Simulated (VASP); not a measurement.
# Al2O3 (R-3) in VASP: further runs

The runs below take Al2O3 through single point, with LDA.

Everything below comes from runs of VASP 6.6.1. Logs are shortened: lines on timing, memory, paths and dates and some standing lists are left out, and cuts for length are marked.

### 1 The cell of the first run

The structure is trigonal, space group R-3 (No. 148). Conventional cell: a = 4.798 Å, b = 4.798 Å, c = 13.388 Å, α = 90.00°, β = 90.00°, γ = 120.00°. Within 2.5 Å of Al (site symmetry -3) lie 6 O at 1.91 Å. Al (site symmetry -3) has 6 O at 1.92 Å and 2 Al at 2.59 Å within 2.6 Å. Al (site symmetry 3) has 6 O at 1.83 to 2.00 Å within 2.4 Å. O (site symmetry 1) has 4 Al at 1.83 to 2.00 Å within 2.4 Å.

### 2 Single point, LDA

INCAR

```
SYSTEM = Al2O3
PREC = Accurate
ENCUT = 600
EDIFF = 1E-6
ISMEAR = 0
SIGMA = 0.01
LREAL = .FALSE.
LASPH = .TRUE.
NELM = 120
ALGO = Normal
ISIF = 2
LWAVE = .FALSE.
LCHARG = .FALSE.
NBANDS = 35
GGA_COMPAT = .FALSE.
```

KPOINTS

```
regular mesh
0
G
  4 4 4
  0 0 0
```

POSCAR

```
Al2O3
1.0
    2.3988000100      1.3849478300      4.4627087000
   -2.3988000100      1.3849478300      4.4627087000
    0.0000000000     -2.7698956700      4.4627087000
Al O
4 6
Direct
    0.0000000000      0.0000000000      0.0000000000
    0.5000000000      0.5000000000      0.5000000000
    0.6931981500      0.6931981500      0.6931981500
    0.3068018500      0.3068018500      0.3068018500
    0.3960377100      0.1079725200      0.7203614700
    0.8920274800      0.2796385300      0.6039622900
    0.2796385300      0.6039622900      0.8920274800
    0.7203614700      0.3960377100      0.1079725200
    0.1079725200      0.7203614700      0.3960377100
    0.6039622900      0.8920274800      0.2796385300
```

Potentials or basis: VASP PAW LDA potentials, release 64 (Al, O).

The run is started by

```bash
$ cat potpaw_LDA.64/Al/POTCAR potpaw_LDA.64/O/POTCAR > POTCAR
$ mpirun -np 1 vasp_std > vasp.out
```

OUTCAR:

```text
SYSTEM = Al2O3
   PREC = Accurate
   ENCUT = 600
   EDIFF = 1E-6
   ISMEAR = 0
   LREAL = .FALSE.
   LASPH = .TRUE.
   NELM = 120
   ISIF = 2

 ion  position               nearest neighbor table
   1  0.000  0.000  0.000-   7 1.91   8 1.91   5 1.91  10 1.91   9 1.91   6 1.91   3 2.79   3 2.79
                             4 2.79   4 2.79   3 2.79   4 2.79
   2  0.500  0.500  0.500-   6 1.92   9 1.92   5 1.92  10 1.92   7 1.92   8 1.92   3 2.59   4 2.59
                             4 3.35   4 3.35   3 3.35   3 3.35   4 3.35   3 3.35
   3  0.693  0.693  0.693-   5 1.83   9 1.83   8 1.83   6 2.00   7 2.00  10 2.00   2 2.59   1 2.79
                             1 2.79   1 2.79   4 2.86   4 2.86   4 2.86   2 3.35   2 3.35   2 3.35
   4  0.307  0.307  0.307-  10 1.83   6 1.83   7 1.83   9 2.00   8 2.00   5 2.00   2 2.59   1 2.79
                             1 2.79   1 2.79   3 2.86   3 2.86   3 2.86   2 3.35   2 3.35   2 3.35
   5  0.396  0.108  0.720-   3 1.83   1 1.91   2 1.92   4 2.00
   6  0.892  0.280  0.604-   4 1.83   1 1.91   2 1.92   3 2.00
   7  0.280  0.604  0.892-   4 1.83   1 1.91   2 1.92   3 2.00
   8  0.720  0.396  0.108-   3 1.83   1 1.91   2 1.92   4 2.00
   9  0.108  0.720  0.396-   3 1.83   1 1.91   2 1.92   4 2.00
  10  0.604  0.892  0.280-   4 1.83   1 1.91   2 1.92   3 2.00

  LATTYP: Found a trigonal (rhomboedric) cell.
 ALAT       =     5.2524366651
 COS(alpha) =     0.5828459815

  Lattice vectors:

 A1 = (   2.3988000100,   1.3849478300,   4.4627087000)
 A2 = (  -2.3988000100,   1.3849478300,   4.4627087000)
 A3 = (   0.0000000000,  -2.7698956700,   4.4627087000)

Analysis of symmetry for initial positions (statically):
=====================================================================
 Subroutine PRICEL returns:
 Original cell was already a primitive cell.

 Routine SETGRP: Setting up the symmetry group for a
 trigonal (rhombohedral) supercell.

 Subroutine GETGRP returns: Found  6 space group operations
 (whereof  6 operations were pure point group operations)
 out of a pool of 12 trial point group operations.

The static configuration has the point symmetry S_6 .

Analysis of symmetry for dynamics (positions and initial velocities):
=====================================================================
 Subroutine PRICEL returns:
 Original cell was already a primitive cell.

 Routine SETGRP: Setting up the symmetry group for a
 trigonal (rhombohedral) supercell.

 Subroutine GETGRP returns: Found  6 space group operations
 (whereof  6 operations were pure point group operations)
 out of a pool of 12 trial point group operations.

The dynamic configuration has the point symmetry S_6 .

 Subroutine INISYM returns: Found  6 space group operations
 (whereof  6 operations are pure point group operations),
 and found     1 'primitive' translations

----------------------------------------------------------------------------------------

                                     Primitive cell

  volume of cell :      88.9564

  direct lattice vectors                    reciprocal lattice vectors
     2.398800010  1.384947830  4.462708700     0.208437551  0.120341476  0.074693052
    -2.398800010  1.384947830  4.462708700    -0.208437551  0.120341476  0.074693052
     0.000000000 -2.769895670  4.462708700     0.000000000 -0.240682952  0.074693052

  length of vectors
     5.252436665  5.252436665  5.252436669     0.252006618  0.252006618  0.252006618

  position of ions in fractional coordinates (direct lattice)
     0.000000000  0.000000000  0.000000000
     0.500000000  0.500000000  0.500000000
     0.693198150  0.693198150  0.693198150
     0.306801850  0.306801850  0.306801850
     0.396037710  0.107972520  0.720361470
     0.892027480  0.279638530  0.603962290
     0.279638530  0.603962290  0.892027480
     0.720361470  0.396037710  0.107972520
     0.107972520  0.720361470  0.396037710
     0.603962290  0.892027480  0.279638530

  ion indices of the primitive-cell ions
   primitive index   ion index
                 1           1
                 2           2
                 3           3
                 4           4
                 5           5
                 6           6
                 7           7
                 8           8
                 9           9
                10          10

----------------------------------------------------------------------------------------

 KPOINTS: regular mesh

Automatic generation of k-mesh.
 Grid dimensions read from file:
 generate k-points for:    4    4    4

 Generating k-lattice:

  Cartesian coordinates                     Fractional coordinates (reciprocal lattice)
     0.052109388  0.030085369  0.018673263     0.250000000  0.000000000  0.000000000
    -0.052109388  0.030085369  0.018673263     0.000000000  0.250000000  0.000000000
     0.000000000 -0.060170738  0.018673263     0.000000000  0.000000000  0.250000000

  Length of vectors
     0.063001655  0.063001655  0.063001655

  Shift w.r.t. Gamma in fractional coordinates (k-lattice)
     0.000000000  0.000000000  0.000000000

 Subroutine IBZKPT returns following result:
 ===========================================

 Found     14 irreducible k-points:

 Following reciprocal coordinates:
            Coordinates               Weight
  0.000000  0.000000  0.000000      1.000000
  0.250000 -0.000000 -0.000000      6.000000
  0.500000 -0.000000 -0.000000      3.000000
  0.250000  0.250000 -0.000000      6.000000
  0.500000  0.250000 -0.000000      6.000000
  0.500000 -0.000000 -0.250000      6.000000
 -0.250000  0.250000  0.000000      6.000000
  0.500000  0.500000 -0.000000      3.000000
  0.250000  0.250000  0.250000      2.000000
  0.500000  0.250000  0.250000      6.000000
 -0.250000  0.250000  0.250000      6.000000
  0.500000  0.500000  0.250000      6.000000
 -0.250000  0.500000  0.250000      6.000000
  0.500000  0.500000  0.500000      1.000000
   k-points           NKPTS =     14   k-points in BZ     NKDIM =     14   number of bands    NBANDS=     35
   number of dos      NEDOS =    301   number of ions     NIONS =     10
   total plane-waves  NPLWV =  74088
   dimension x,y,z NGX =    42 NGY =   42 NGZ =   42
   dimension x,y,z NGXF=    84 NGYF=   84 NGZF=   84
   ions per type =               4   6
   NGX,Y,Z   is equivalent  to a cutoff of  13.29, 13.29, 13.29 a.u.
   NGXF,Y,Z  is equivalent  to a cutoff of  26.59, 26.59, 26.59 a.u.
 SYSTEM =  Al2O3
   PREC   = accura    normal or accurate (medium, high low for compatibility)
   ISTART =      0    job   : 0-new  1-cont  2-samecut
   ICHARG =      2    charge: 1-file 2-atom 10-const
   ISPIN  =      1    spin polarized calculation?
   LNONCOLLINEAR =      F non collinear calculations
   LSORBIT =      F    spin-orbit coupling
   LASPH  =      T    aspherical Exc in radial PAW
   ENCUT  =  600.0 eV  44.10 Ry    6.64 a.u.  10.49 10.49 10.49*2*pi/ulx,y,z
   NELM   =    120;   NELMIN=  2; NELMDL= -5     # of ELM steps
   EDIFF  = 0.1E-05   stopping-criterion for ELM
   LREAL  =      F    real-space projection
   EDIFFG = 0.1E-04   stopping-criterion for IOM
   NSW    =      0    number of steps for IOM
   IBRION =     -1    ionic relax: 0-MD 1-quasi-New 2-CG
   NFREE  =      0    steps in history (QN), initial steepest desc. (CG)
   ISIF   =      2    stress and relaxation
   ISYM   =      2    0-nonsym 1-usesym 2-fastsym
   POTIM  = 0.5000    time-step for ionic-motion
   TEBEG  =    0.0;   TEEND  =   0.0 temperature during run
   PSTRESS=    0.0 pullay stress
   NELECT =      48.0000    total number of electrons
   NUPDOWN=      -1.0000    fix difference up-down
   EMIN   =  10.00;   EMAX   =-10.00  energy-range for DOS
   EFERMI =   0.00;   METHOD = LEGACY
   ISMEAR =     0;   SIGMA  =   0.01  broadening in eV -4-tet -1-fermi 0-gaus
   EFERMI_NEDOS =   21; number of points for ismear=-14 and -15
   IALGO  =     38    algorithm
   IMIX   =      4    mixing-type and parameters
     AMIX     =   0.40;   BMIX     =  1.00
     AMIX_MAG =   1.60;   BMIX_MAG =  1.00
  volume/ion in A,a.u.               =       8.90        60.03
  Fermi-wavevector in a.u.,A,eV,Ry     =   1.332793  2.518614 24.168548  1.776338
  Thomas-Fermi vector in A             =   2.461701
   LORBIT       =      0    0 simple, 1 ext, 2 COOP (PROOUT), +10 PAW based schemes
   GGA     = CA    functional components
   LHFCALC =     F    Hartree Fock is set to
   AEXX    =    0.0000 exact exchange contribution
   IVDW    =     0    specifies the selected vdW correction
   LEPSILON=     F    determine dielectric tensor
   LRPA    =     F    only Hartree local field effects (RPA)
 non-spin polarized calculation
 Gauss-broadening in eV      SIGMA  =   0.01
  energy-cutoff  :      600.00
  volume of cell :       88.96
 maximum number of plane-waves:      2988
 NGX is ok and might be reduce to    42
   NGX = 21   NGY = 21   NGZ = 21

 number of electron      47.9999995 magnetization

 Free energy of the ion-electron system (eV)
  ---------------------------------------------------
  ext. energy  EPLUGINS =         0.00000000
  ---------------------------------------------------
  free energy    TOTEN  =       -82.27860991 eV

  energy without entropy =      -82.27860991  energy(sigma->0) =      -82.27860991

 E-fermi :   5.1767     XC(G=0): -11.8374

 val. band max:        5.1176078411   @ k =   0.2500   0.2500   0.2500
 cond. band min:      11.1143752925   @ k =   0.0000   0.0000   0.0000
 fundamental gap:      5.9967674514
 Fermi energy:         5.1767117029

 k-point     1 :       0.0000    0.0000    0.0000
  band No.  band energies     occupation
      1     -13.8831      2.00000
      2     -11.3944      2.00000
      3     -11.0351      2.00000
      4     -11.0351      2.00000
      5     -11.0226      2.00000
      6     -11.0226      2.00000
[... 27 lines left out ...]
     34      18.0784      0.00000
     35      18.8775      0.00000

 k-point     2 :       0.2500   -0.0000   -0.0000
  band No.  band energies     occupation
      1     -13.5716      2.00000
      2     -11.7010      2.00000
      3     -11.2985      2.00000
      4     -11.2611      2.00000
      5     -10.9296      2.00000
      6     -10.8525      2.00000
[... 27 lines left out ...]
     34      18.3522      0.00000
     35      18.5613      0.00000

 k-point     3 :       0.5000   -0.0000   -0.0000
  band No.  band energies     occupation
      1     -12.9009      2.00000
      2     -12.5182      2.00000
      3     -11.4189      2.00000
      4     -11.2007      2.00000
      5     -10.9097      2.00000
      6     -10.8852      2.00000
[... 27 lines left out ...]
     34      17.5943      0.00000
     35      18.3190      0.00000

 k-point     4 :       0.2500    0.2500   -0.0000
  band No.  band energies     occupation
      1     -13.5121      2.00000
      2     -11.6509      2.00000
      3     -11.3934      2.00000
      4     -11.3068      2.00000
      5     -10.9854      2.00000
      6     -10.8280      2.00000
[... 27 lines left out ...]
     34      18.1654      0.00000
     35      18.3421      0.00000

 k-point     5 :       0.5000    0.2500   -0.0000
  band No.  band energies     occupation
      1     -12.9163      2.00000
      2     -12.1589      2.00000
      3     -11.8513      2.00000
      4     -11.1688      2.00000
      5     -11.0302      2.00000
      6     -10.7821      2.00000
[... 258 lines left out ...]
 k-point    12 :       0.5000    0.5000    0.2500
  band No.  band energies     occupation
      1     -13.2297      2.00000
      2     -11.9828      2.00000
      3     -11.5007      2.00000
      4     -11.4100      2.00000
      5     -10.9120      2.00000
      6     -10.8000      2.00000
[... 27 lines left out ...]
     34      18.0468      0.00000
     35      18.4878      0.00000

 k-point    13 :      -0.2500    0.5000    0.2500
  band No.  band energies     occupation
      1     -12.6943      2.00000
      2     -12.2948      2.00000
      3     -11.9160      2.00000
      4     -11.3800      2.00000
      5     -10.8730      2.00000
      6     -10.8073      2.00000
[... 27 lines left out ...]
     34      18.2606      0.00000
     35      18.8892      0.00000

 k-point    14 :       0.5000    0.5000    0.5000
  band No.  band energies     occupation
      1     -13.4708      2.00000
      2     -12.0752      2.00000
      3     -11.1226      2.00000
      4     -11.1226      2.00000
      5     -10.9545      2.00000
      6     -10.9545      2.00000
[... 27 lines left out ...]
     34      17.7537      0.00000
     35      18.1090      0.00000

------------------------ aborting loop because EDIFF is reached ----------------------------------------

  FORCE on cell =-STRESS in cart. coord.  units (eV):
  Direction    XX          YY          ZZ          XY          YZ          ZX
  --------------------------------------------------------------------------------------
  -------------------------------------------------------------------------------------
  Total       -1.9359711     -1.9359711     -1.8432301      0.0000000      0.0000000      0.0000000
  in kB      -34.8684156    -34.8684157    -33.1980745      0.0000001      0.0000000      0.0000000
  external PRESSURE =     -34.3116353 kB  Pullay stress =       0.0000000 kB

 VOLUME and BASIS-vectors are now :
 -----------------------------------------------------------------------------
  energy-cutoff  :      600.00
  volume of cell :       88.96
      direct lattice vectors                 reciprocal lattice vectors
     2.398800010  1.384947830  4.462708700     0.208437551  0.120341476  0.074693052
    -2.398800010  1.384947830  4.462708700    -0.208437551  0.120341476  0.074693052
     0.000000000 -2.769895670  4.462708700     0.000000000 -0.240682952  0.074693052

 POSITION                                       TOTAL-FORCE (eV/Angst)
 -----------------------------------------------------------------------------------
      0.00000      0.00000      0.00000         0.000000      0.000000      0.000000
      0.00000     -0.00000      6.69406         0.000000      0.000000     -0.000000
      0.00000     -0.00000      9.28062         0.000000     -0.000000      0.016027
      0.00000     -0.00000      4.10750         0.000000      0.000000     -0.016027
      0.69101     -1.29730      5.46401        -0.057608      0.040672     -0.028755
      1.46900     -0.05022      7.92411        -0.064027     -0.029554      0.028755
     -0.77799     -1.24708      7.92411         0.006419      0.070226      0.028755
      0.77799      1.24708      5.46401        -0.006419     -0.070226     -0.028755
     -1.46900      0.05022      5.46401         0.064027      0.029554     -0.028755
     -0.69101      1.29730      7.92411         0.057608     -0.040672      0.028755
 -----------------------------------------------------------------------------------
    total drift:                                0.000000      0.000000     -0.000000

  FREE ENERGIE OF THE ION-ELECTRON SYSTEM (eV)
  ---------------------------------------------------
  free  energy   TOTEN  =       -82.2786099078 eV

  energy  without entropy=      -82.2786099078  energy(sigma->0) =      -82.27860991
```

Wall time 59 s (1 thread of Intel Xeon 8481C, shared host); peak memory 0.22 GiB.

What came out:

* Free energy: -82.2786 eV
* Pressure: -3.4 GPa
* Largest force: 0.076 eV/Å
* Band gap on the k mesh: 6.00 eV (least direct gap 6.01 eV)

Forces in eV/Å, atoms in the order of the input:
```
Al   0.000  0.000  0.000
Al   0.000  0.000  0.000
Al   0.000  0.000  0.016
Al   0.000  0.000 -0.016
O   -0.058  0.041 -0.029
O   -0.064 -0.030  0.029
O    0.006  0.070  0.029
O   -0.006 -0.070 -0.029
O    0.064  0.030 -0.029
O    0.058 -0.041  0.029
```

Stress tensor (GPa, compression positive):
```
-3.49  0.00  0.00
 0.00 -3.49  0.00
 0.00  0.00 -3.32
```

Caveat: the cell stands under tension. A k mesh can miss the band edges.

(Continued in part 2 of 2.)
